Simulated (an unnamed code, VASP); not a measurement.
# HfIn4SiO6 in VASP and in the unnamed code

The input INCAR:

```
SYSTEM = HfIn4SiO6
PREC = Accurate ; ENCUT = 600
EDIFF = 1E-6 ; ISMEAR = -1
SIGMA = 0.05 ; LREAL = .FALSE.
LASPH = .TRUE. ; NELM = 80
ALGO = Normal ; ISIF = 3
LWAVE = .FALSE. ; LCHARG = .FALSE.
GGA = PE ; IBRION = 2
NSW = 60 ; EDIFFG = -0.01
```

File KPOINTS:

```
regular mesh
0
G
  4 4 3
  0 0 0
```

Contents of POSCAR:

```
HfIn4SiO6
1.0
    2.7160300000     -4.7033200000      0.0044800000
    2.7160300000      4.7033200000      0.0044800000
   -1.8630900000      0.0000000000      7.4041500000
Hf In Si O
1 4 1 6
Direct
    0.2048000000      0.7952000000      0.0000000000
    0.3713900000      0.6286100000      0.5000000000
    0.5381200000      0.4618800000      0.0000000000
    0.0350000000      0.9650000000      0.5000000000
    0.7090700000      0.2909300000      0.5000000000
    0.8714600000      0.1285400000      0.0000000000
    0.1074100000      0.0691800000      0.8666700000
    0.9308200000      0.8925900000      0.1333300000
    0.8397500000      0.3782000000      0.8666900000
    0.6218000000      0.1602500000      0.1333100000
    0.1981300000      0.4689100000      0.1333800000
    0.5310900000      0.8018700000      0.8666200000
```

The input input.yaml:

```yaml
crystal:
  lattice:
    - [2.71603, -4.70332, 0.00448]
    - [2.71603, 4.70332, 0.00448]
    - [-1.86309, 0.0, 7.40415]
  atoms:
    - { symbol: Hf, position: [0.2048, 0.7952, 0.0] }
    - { symbol: In, position: [0.37139, 0.62861, 0.5] }
    - { symbol: In, position: [0.53812, 0.46188, 0.0] }
    - { symbol: In, position: [0.035, 0.965, 0.5] }
    - { symbol: In, position: [0.70907, 0.29093, 0.5] }
    - { symbol: Si, position: [0.87146, 0.12854, 0.0] }
    - { symbol: O, position: [0.10741, 0.06918, 0.86667] }
    - { symbol: O, position: [0.93082, 0.89259, 0.13333] }
    - { symbol: O, position: [0.83975, 0.3782, 0.86669] }
    - { symbol: O, position: [0.6218, 0.16025, 0.13331] }
    - { symbol: O, position: [0.19813, 0.46891, 0.13338] }
    - { symbol: O, position: [0.53109, 0.80187, 0.86662] }
hamiltonian:
  xc: pbe
  pseudopotentials: { kind: paw }
kpoints:
  mp_grid: { grid: [4, 4, 3] }
scf:
  occupations: { method: fermi_dirac, width: 0.05 }
output:
  forces: true
  stress: true
  eigenvalues: true
  write_density: true
  write_potential: true
  elf: true
  volumetric_format: npy
relax:
  f_tol: 0.01
  max_steps: 40
  cell: { stress_tol: 0.05 }
```

Alike in both runs: task relaxation of cell and atoms; functional PBE; k mesh 4 × 4 × 3; occupations fermi-dirac, width 0.05 eV; no spin polarisation.

|  | VASP | unnamed code |
| --- | --- | --- |
| version | VASP 6.6.1 | unnamed code |
| potentials or method | VASP PAW PBE potentials, release 64 (Hf_pv, In_d, Si, O) | unnamed-code PAW |
| plane-wave cutoff (eV) | 600 | 420 |
| valence electrons in the cell | 102 | 118 |

|  | VASP | unnamed code | unnamed code less VASP |
| --- | --- | --- | --- |
| gap on the k mesh at the Fermi level, each at its own relaxed structure (eV) | none | none | - |
| relaxed volume (Å³/atom) | 15.64 | 15.71 | +0.065 |
| relaxed length of the cell vector where the two differ most in proportion (Å) | 7.616 | 7.629 | +0.0124 |

A gap of «none» marks a metal or a gap that the smearing closes. VASP's potentials hold 102 valence electrons a cell and the unnamed code's 118, so a difference there can come from the potentials and not from the codes.

Neither program's run includes spin-orbit coupling. Noted on the unnamed code's run: the plane-wave basis is chosen anew once the cell has moved, so the energies of steps on either side of that aren't comparable.

Cost of the runs:

- unnamed code: 13 s of wall time on 8 threads of an Intel Xeon Platinum 8581C (Emerald Rapids), started by `dft run input.yaml --threads 8 --pin off --max-ram 20480MiB --backend cpu --events-out ev --progress --plain --runs-dir out`.

Each time is that of a single run on a shared host, so it is rough. The unnamed code's time covers its whole relaxation, of 7 steps. The unnamed code was a development build. These times show the scale of the cost.
